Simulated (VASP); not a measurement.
# K2ReBr5 (P1) in VASP: single point with PBE

Aim: the single point of K2ReBr5 with PBE.

Everything below comes from runs of VASP 6.6.1. Logs are shortened: lines on timing, memory, paths and dates and some standing lists are left out, and cuts for length are marked.

## Step 1: The cell of the first run

The typed cell holds 8 atoms: a = 7.442 Å, b = 7.411 Å, c = 7.453 Å, α = 59.98°, β = 60.15°, γ = 60.20°.

## Step 2: Single point, PBE, collinear spin

Contents of INCAR:

```
  ALGO = Normal
  EDIFF = 1E-7
  ENCUT = 520
  GGA = PE
  ISIF = 2
  ISMEAR = 1
  ISPIN = 2
  ISYM = 0
  LASPH = True
  LCHARG = False
  LMAXMIX = 4
  LORBIT = 11
  LREAL = False
  LWAVE = False
  MAGMOM = 1 0 0 0 0 0 0 0
  NBANDS = 44
  NELM = 150
  PREC = Accurate
  SIGMA = 0.1447
```

Contents of KPOINTS:

```
Automatic mesh
0
Gamma
  3 3 3
  0 0.5 0.5
```

Contents of POSCAR:

```
K2ReBr5
1.0
   -0.0177680000      5.2718370000      5.2530630000
    5.2514680000      0.0054170000      5.2298780000
    5.2712020000      5.2683860000     -0.0143170000
Re Br K
1 5 2
Direct
    0.9851710000      0.0032580000      0.9545960000
    0.7730930000      0.2288730000      0.2188580000
    0.2590370000      0.7774740000      0.7595660000
    0.7521650000      0.2026950000      0.7694880000
    0.3124480000      0.2150460000      0.7526740000
    0.7691460000      0.7771330000      0.1732870000
    0.2225970000      0.2488230000      0.2753610000
    0.8186510000      0.7345760000      0.7034430000
```

Potentials or basis: VASP PAW PBE potentials, release 64 (Re, Br, K_sv).

Run with:

```sh
> cat potpaw_PBE.64/Re/POTCAR potpaw_PBE.64/Br/POTCAR potpaw_PBE.64/K_sv/POTCAR > POTCAR
> mpirun -np 1 vasp_std > vasp.out
```

OUTCAR:

```text
EDIFF = 1E-7
   ENCUT = 520
   GGA = PE
   ISIF = 2
   ISMEAR = 1
   ISPIN = 2
   ISYM = 0
   LASPH = True
   LORBIT = 11
   LREAL = False
   NELM = 150
   PREC = Accurate

 ion  position               nearest neighbor table
   1  0.985  0.003  0.955-   4 2.21   3 2.27   6 2.32   2 2.60   5 2.91
   2  0.773  0.229  0.219-   1 2.60
   3  0.259  0.777  0.760-   1 2.27
   4  0.752  0.203  0.769-   1 2.21
   5  0.312  0.215  0.753-   1 2.91
   6  0.769  0.777  0.173-   1 2.32
   7  0.223  0.249  0.275-
   8  0.819  0.735  0.703-

IMPORTANT INFORMATION: All symmetrisations will be switched off!
NOSYMM: (Re-)initialisation of all symmetry stuff for point group C_1.

----------------------------------------------------------------------------------------

                                     Primitive cell

  volume of cell :     291.4038

  direct lattice vectors                    reciprocal lattice vectors
    -0.017768000  5.271837000  5.253063000    -0.094552961  0.094861244  0.094845039
     5.251468000  0.005417000  5.229878000     0.095230875 -0.095021754  0.095683463
     5.271202000  5.268386000 -0.014317000     0.094516979  0.094985773 -0.095005549

  length of vectors
     7.442261211  7.411448535  7.452628164     0.164117334  0.165085973  0.164261410

  position of ions in fractional coordinates (direct lattice)
     0.985171000  0.003258000  0.954596000
     0.773093000  0.228873000  0.218858000
     0.259037000  0.777474000  0.759566000
     0.752165000  0.202695000  0.769488000
     0.312448000  0.215046000  0.752674000
     0.769146000  0.777133000  0.173287000
     0.222597000  0.248823000  0.275361000
     0.818651000  0.734576000  0.703443000

  ion indices of the primitive-cell ions
   primitive index   ion index
                 1           1
                 2           2
                 3           3
                 4           4
                 5           5
                 6           6
                 7           7
                 8           8

----------------------------------------------------------------------------------------

 KPOINTS: Automatic mesh

Automatic generation of k-mesh.
 Grid dimensions read from file:
 generate k-points for:    3    3    3

 Generating k-lattice:

  Cartesian coordinates                     Fractional coordinates (reciprocal lattice)
    -0.031517654  0.031620415  0.031615013     0.333333333 -0.000000000 -0.000000000
     0.031743625 -0.031673918  0.031894488     0.000000000  0.333333333 -0.000000000
     0.031505660  0.031661924 -0.031668516    -0.000000000 -0.000000000  0.333333333

  Length of vectors
     0.054705778  0.055028658  0.054753803

  Shift w.r.t. Gamma in fractional coordinates (k-lattice)
     0.000000000  0.500000000  0.500000000

 Subroutine IBZKPT returns following result:
 ===========================================

 Found     14 irreducible k-points:

 Following reciprocal coordinates:
            Coordinates               Weight
 -0.000000  0.166667  0.166667      2.000000
  0.333333  0.166667  0.166667      2.000000
 -0.333333  0.166667  0.166667      2.000000
  0.000000  0.500000  0.166667      2.000000
  0.333333  0.500000  0.166667      2.000000
 -0.333333  0.500000  0.166667      2.000000
  0.000000 -0.166667  0.166667      2.000000
  0.333333 -0.166667  0.166667      2.000000
 -0.333333 -0.166667  0.166667      2.000000
  0.000000  0.166667  0.500000      2.000000
  0.333333  0.166667  0.500000      2.000000
 -0.333333  0.166667  0.500000      2.000000
 -0.000000  0.500000  0.500000      1.000000
  0.333333  0.500000  0.500000      2.000000
   k-points           NKPTS =     14   k-points in BZ     NKDIM =     14   number of bands    NBANDS=     44
   number of dos      NEDOS =    301   number of ions     NIONS =      8
   total plane-waves  NPLWV = 175616
   dimension x,y,z NGX =    56 NGY =   56 NGZ =   56
   dimension x,y,z NGXF=   112 NGYF=  112 NGZF=  112
   ions per type =               1   5   2
   NGX,Y,Z   is equivalent  to a cutoff of  12.51, 12.56, 12.49 a.u.
   NGXF,Y,Z  is equivalent  to a cutoff of  25.02, 25.12, 24.98 a.u.
 SYSTEM =  unknown system
   PREC   = accura    normal or accurate (medium, high low for compatibility)
   ISTART =      0    job   : 0-new  1-cont  2-samecut
   ICHARG =      2    charge: 1-file 2-atom 10-const
   ISPIN  =      2    spin polarized calculation?
   LNONCOLLINEAR =      F non collinear calculations
   LSORBIT =      F    spin-orbit coupling
   LASPH  =      T    aspherical Exc in radial PAW
   ENCUT  =  520.0 eV  38.22 Ry    6.18 a.u.  13.84 13.78 13.86*2*pi/ulx,y,z
   NELM   =    150;   NELMIN=  2; NELMDL= -5     # of ELM steps
   EDIFF  = 0.1E-06   stopping-criterion for ELM
   LREAL  =      F    real-space projection
   EDIFFG = 0.1E-05   stopping-criterion for IOM
   NSW    =      0    number of steps for IOM
   IBRION =     -1    ionic relax: 0-MD 1-quasi-New 2-CG
   NFREE  =      0    steps in history (QN), initial steepest desc. (CG)
   ISIF   =      2    stress and relaxation
   ISYM   =      0    0-nonsym 1-usesym 2-fastsym
   POTIM  = 0.5000    time-step for ionic-motion
   TEBEG  =    0.0;   TEEND  =   0.0 temperature during run
   PSTRESS=    0.0 pullay stress
   NELECT =      60.0000    total number of electrons
   NUPDOWN=      -1.0000    fix difference up-down
   EMIN   =  10.00;   EMAX   =-10.00  energy-range for DOS
   EFERMI =   0.00;   METHOD = LEGACY
   ISMEAR =     1;   SIGMA  =   0.14  broadening in eV -4-tet -1-fermi 0-gaus
   EFERMI_NEDOS =   21; number of points for ismear=-14 and -15
   IALGO  =     38    algorithm
   IMIX   =      4    mixing-type and parameters
     AMIX     =   0.40;   BMIX     =  1.00
     AMIX_MAG =   1.60;   BMIX_MAG =  1.00
  volume/ion in A,a.u.               =      36.43       245.81
  Fermi-wavevector in a.u.,A,eV,Ry     =   0.966704  1.826806 12.714870  0.934517
  Thomas-Fermi vector in A             =   2.096528
   LORBIT       =     11    0 simple, 1 ext, 2 COOP (PROOUT), +10 PAW based schemes
   GGA     = PE    functional components
   LHFCALC =     F    Hartree Fock is set to
   AEXX    =    0.0000 exact exchange contribution
   IVDW    =     0    specifies the selected vdW correction
   LEPSILON=     F    determine dielectric tensor
   LRPA    =     F    only Hartree local field effects (RPA)
 spin polarized calculation
 Methfessel and Paxton  Order N= 1 SIGMA  =   0.14
  energy-cutoff  :      520.00
  volume of cell :      291.40
 maximum number of plane-waves:      7861
   NGX = 27   NGY = 27   NGZ = 27

 number of electron      60.0000002 magnetization       1.9999910

 Free energy of the ion-electron system (eV)
  ---------------------------------------------------
  ext. energy  EPLUGINS =         0.00000000
  ---------------------------------------------------
  free energy    TOTEN  =       -27.42002710 eV

  energy without entropy =      -27.41004402  energy(sigma->0) =      -27.41669941

 E-fermi :   1.6937     XC(G=0):  -7.3763

 val. band max:        1.6912389181   @ k =   0.3333   0.5000   0.1667
 cond. band min:       1.6980181984   @ k =  -0.3333   0.5000   0.1667
 fundamental gap:      0.0067792803
 Fermi energy:         1.6937318240

 spin component 1

 k-point     1 :      -0.0000    0.1667    0.1667
  band No.  band energies     occupation
      1     -29.8647      1.00000
      2     -29.8609      1.00000
      3     -15.2796      1.00000
      4     -14.8565      1.00000
      5     -14.4620      1.00000
      6     -13.9328      1.00000
[... 34 lines left out ...]
     41       6.4743      0.00000
     42       6.8220      0.00000
[... 543 lines left out ...]
      1     -29.8646      1.00000
      2     -29.8609      1.00000
      3     -15.2629      1.00000
      4     -14.8676      1.00000
      5     -14.4661      1.00000
      6     -13.9719      1.00000
[... 34 lines left out ...]
     41       6.7160      0.00000
     42       6.9346      0.00000
 Fermi energy:         1.6937318240

 spin component 2

 k-point     1 :      -0.0000    0.1667    0.1667
  band No.  band energies     occupation
      1     -29.8622      1.00000
      2     -29.8590      1.00000
      3     -15.1951      1.00000
      4     -14.7729      1.00000
      5     -14.4036      1.00000
      6     -13.8810      1.00000
[... 34 lines left out ...]
     41       6.5413      0.00000
     42       6.8655      0.00000
[... 543 lines left out ...]
      1     -29.8622      1.00000
      2     -29.8591      1.00000
      3     -15.1782      1.00000
      4     -14.7846      1.00000
      5     -14.4081      1.00000
      6     -13.9212      1.00000
[... 34 lines left out ...]
     41       6.8105      0.00000
     42       6.9819      0.00000
 [bands above 42 left out]

------------------------ aborting loop because EDIFF is reached ----------------------------------------

  FORCE on cell =-STRESS in cart. coord.  units (eV):
  Direction    XX          YY          ZZ          XY          YZ          ZX
  --------------------------------------------------------------------------------------
  -------------------------------------------------------------------------------------
  Total        7.2902641      9.4254018      5.5721341     -1.5256856      0.1563509     -0.3165484
  in kB       40.0828512     51.8221251     30.6363418     -8.3884242      0.8596383     -1.7404257
  external PRESSURE =      40.8471060 kB  Pullay stress =       0.0000000 kB

 VOLUME and BASIS-vectors are now :
 -----------------------------------------------------------------------------
  energy-cutoff  :      520.00
  volume of cell :      291.40
      direct lattice vectors                 reciprocal lattice vectors
    -0.017768000  5.271837000  5.253063000    -0.094552961  0.094861244  0.094845039
     5.251468000  0.005417000  5.229878000     0.095230875 -0.095021754  0.095683463
     5.271202000  5.268386000 -0.014317000     0.094516979  0.094985773 -0.095005549

 POSITION                                       TOTAL-FORCE (eV/Angst)
 -----------------------------------------------------------------------------------
      5.03147     10.22286      5.17854         3.222805      4.194270      3.445341
      2.34183      5.22989      5.25495        -0.230802      0.072356      0.026432
      8.08210      5.37150      5.41596        -3.476732      0.684421      0.189374
      5.10721      8.02035      5.00022         0.227178     -4.739568      0.352074
      5.09125      5.61372      2.75520         0.276821     -0.670140     -1.085956
      4.98085      4.97196      8.10220         0.027010      0.501747     -2.861661
      2.75421      2.62555      2.46669        -0.103836     -0.028290      0.066871
      7.55105      8.02578      8.13210         0.057557     -0.014797     -0.132477
 -----------------------------------------------------------------------------------
    total drift:                               -0.000109     -0.000341      0.000203

  FREE ENERGIE OF THE ION-ELECTRON SYSTEM (eV)
  ---------------------------------------------------
  free  energy   TOTEN  =       -27.4200271029 eV

  energy  without entropy=      -27.4100440245  energy(sigma->0) =      -27.41669941

 total charge

# of ion       s       p       d       tot
------------------------------------------
    1        0.519   0.483   5.098   6.100
    2        1.609   3.243   0.017   4.870
    3        1.613   3.287   0.051   4.951
    4        1.619   3.270   0.074   4.963
    5        1.611   3.225   0.009   4.845
    6        1.612   3.269   0.049   4.930
    7        1.951   5.571   0.012   7.534
    8        1.951   5.571   0.013   7.535
--------------------------------------------------
tot         12.484  27.919   5.324  45.727

 magnetization (x)

# of ion       s       p       d       tot
------------------------------------------
    1        0.022   0.014   1.443   1.479
    2        0.003   0.037   0.004   0.043
    3        0.002   0.054   0.014   0.070
    4        0.001   0.056   0.013   0.071
    5        0.001   0.007   0.000   0.008
    6        0.001   0.031   0.007   0.039
    7        0.000   0.001   0.000   0.001
    8        0.001   0.001   0.001   0.002
--------------------------------------------------
tot          0.031   0.201   1.483   1.715
```

It took 16 min on 1 thread of Intel Xeon Platinum 8259CL at 2.50GHz (Skylake/Cascade Lake), shared host; peak memory 0.72 GiB.

Results:

```
Free energy                                           : -27.4200 eV
Pressure                                              : 4.1 GPa
Largest force                                         : 6.313 eV/Å
Band gap on the k mesh                                : zero (filled and empty bands overlap)
Net moment                                            : 2.00 μB per cell
Site moments                                          : Re +1.48; Br +0.04, +0.07, +0.01 (each value once); K +0.00 μB
Valence electrons inside the program's atomic spheres : Re 6.10; Br 4.87, 4.95, 4.96, 4.84, 4.93; K 7.53, 7.54
```

Forces on the atoms (eV/Å):
```
Re   3.223  4.194  3.445
Br  -0.231  0.072  0.026
Br  -3.477  0.684  0.189
Br   0.227 -4.740  0.352
Br   0.277 -0.670 -1.086
Br   0.027  0.502 -2.862
K   -0.104 -0.028  0.067
K    0.058 -0.015 -0.132
```

Caveat: the cell stands under pressure; spin-orbit coupling is left out, which moves the levels of the heavy elements; forces of over 1 eV/Å act on the atoms, so gaps and moduli don't describe the material at rest.
